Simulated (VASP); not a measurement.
## AlP: single point with PBE+D3(BJ)

The system is AlP, a slab with vacuum.

```xyz
4
Lattice="3.9263 0.0000 0.0000 -1.9632 3.4003 0.0000 0.0000 0.0000 17.5175" Properties=species:S:1:pos:R:3 pbc="T T T"
Al    0.0000    2.2669    4.8366
Al    0.0000    2.2669    8.0221
P     1.9632    1.1334    4.5000
P    -1.9632    3.4003    8.3581
```

| Property | Result |
| --- | --- |
| Program | VASP 6.6.1 |
| Task | single point |
| Functional | PBE |
| Dispersion | D3(BJ) |
| Potentials or basis | VASP PAW PBE potentials, release 64 (Al, P) |
| Cutoff | 400 eV |
| k mesh | 9 × 9 × 1 |
| Occupations | gaussian, width 0.05 eV |
| Spin | no spin polarisation |
| Dipole correction | yes |
| Further INCAR settings | ALGO = Normal; EDIFF = 1e-06; NBANDS = 16; NELMDL = -8 |

| Item | Value |
| --- | --- |
| Band gap on the k mesh | 0.89 eV (least direct gap 0.93 eV) |
| Dispersion energy per atom | -0.187 eV |

Forces in eV/Å, atoms in the order of the input:
```
Al   0.000  0.000  0.001
Al   0.000  0.000 -0.001
P    0.000  0.000 -0.001
P    0.000  0.000  0.002
```

Levels at points of the mesh, in eV from the valence-band top:
| k point | band 4 | band 5 | band 6 | band 7 | band 8 | band 9 | band 10 | band 11 | band 12 | band 13 |
| --- | --- | --- | --- | --- | --- | --- | --- | --- | --- | --- |
| (0.00, 0.00, 0.00) | -0.91 | -0.71 | -0.71 | -0.69 | -0.69 | 1.98 | 3.06 | 4.62 | 4.62 | 4.71 |

Wall time 100 s on 1 thread of Intel Xeon 8259CL, with other jobs on the host, peak memory 0.3 GiB.
